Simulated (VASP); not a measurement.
A run of VASP 6.6.1 is set up as follows.

File INCAR:

```
ALGO = Normal
EDIFF = 1E-6
ENCUT = 400
GGA = PS
GGA_COMPAT = False
ISIF = 2
ISMEAR = 1
LASPH = True
LCHARG = False
LREAL = False
LWAVE = False
NBANDS = 98
NELM = 120
PREC = Accurate
SIGMA = 0.1
```

The input KPOINTS:

```
k-points
0
Gamma
  5 3 3
```

Contents of POSCAR:

```
Ti8Si14Pt
1.0
    0.0000000000      4.1360883300      4.2779886300
    4.8081252000      0.0000000000      8.5559772700
    4.8081252000      8.2721766700      0.0000000000
Ti Si Pt
8 14 1
Direct
    0.5072060400      0.2451205900      0.2458198400
    0.7584473700      0.3716818700      0.3708381200
    0.5058863000      0.2450658500      0.7482307300
    0.7600638200      0.3690025200      0.8710038900
    0.5060404800      0.7489979300      0.2421467100
    0.7649501700      0.8665382400      0.3772907400
    0.4839754000      0.7510128400      0.7571262000
    0.7575300500      0.8705466800      0.8734500200
    0.8166965100      0.0897643800      0.4209437000
    0.1698998300      0.4154561200      0.0764029700
    0.0921955100      0.2032732700      0.0412453300
    0.4161215300      0.0398163500      0.2110179500
    0.8392322300      0.0783500800      0.9195735100
    0.0974755200      0.2043509000      0.5449627100
    0.4244554000      0.0383646200      0.7010309700
    0.8423834900      0.5761790100      0.4232785700
    0.1615523700      0.9176656900      0.0821890300
    0.0924862700      0.7008897700      0.0477359000
    0.4123581500      0.5381918200      0.2137105600
    0.8516349500      0.5742423300      0.9058422500
    0.1692433900      0.9171595100      0.5788867200
    0.4351692700      0.5341717200      0.7031141400
    0.1222104300      0.6771601000      0.5470528900
```

Potentials or basis: VASP PAW PBE potentials, release 64 (Ti_sv, Si, Pt).

The run is started by

```console
$ cat potpaw_PBE.64/Ti_sv/POTCAR potpaw_PBE.64/Si/POTCAR potpaw_PBE.64/Pt/POTCAR > POTCAR
$ mpirun -np 1 vasp_std > vasp.out
```

Task: Predict the band gap on the k mesh.

Result: Zero (bands 81 and 82 overlap by 0.35 eV).

Task: Estimate the pressure.

Result: -3.2 GPa.

Forces on the atoms (eV/Å):
```
Ti  -0.042 -0.015 -0.003
Ti   0.074 -0.039  0.029
Ti   0.002  0.029 -0.001
Ti   0.021  0.002 -0.040
Ti   0.024  0.025 -0.063
Ti  -0.007  0.052 -0.001
Ti  -0.012  0.011  0.061
Ti  -0.056 -0.028 -0.002
Si  -0.012 -0.017  0.001
Si   0.000  0.030 -0.001
Si   0.002 -0.029 -0.004
Si   0.003  0.024  0.005
Si   0.001 -0.021  0.000
Si  -0.005 -0.031 -0.003
Si  -0.034  0.054 -0.006
Si   0.011 -0.027 -0.005
Si  -0.001  0.028 -0.002
Si  -0.004 -0.028  0.007
Si   0.042  0.054  0.016
Si   0.005 -0.039  0.012
Si  -0.042  0.018 -0.075
Si   0.013 -0.052 -0.005
Pt   0.018  0.001  0.080
```

Caveat: the PAW data sets were made with another functional, which shifts forces and pressure a little; spin-orbit coupling is left out, which moves the levels of the heavy elements.

Timing: the PBEsol single point behind this (23 atoms in its input) took 50 min of wall time on one MPI rank of Intel Xeon 8259CL. The host was shared with other jobs, which can slow a run.
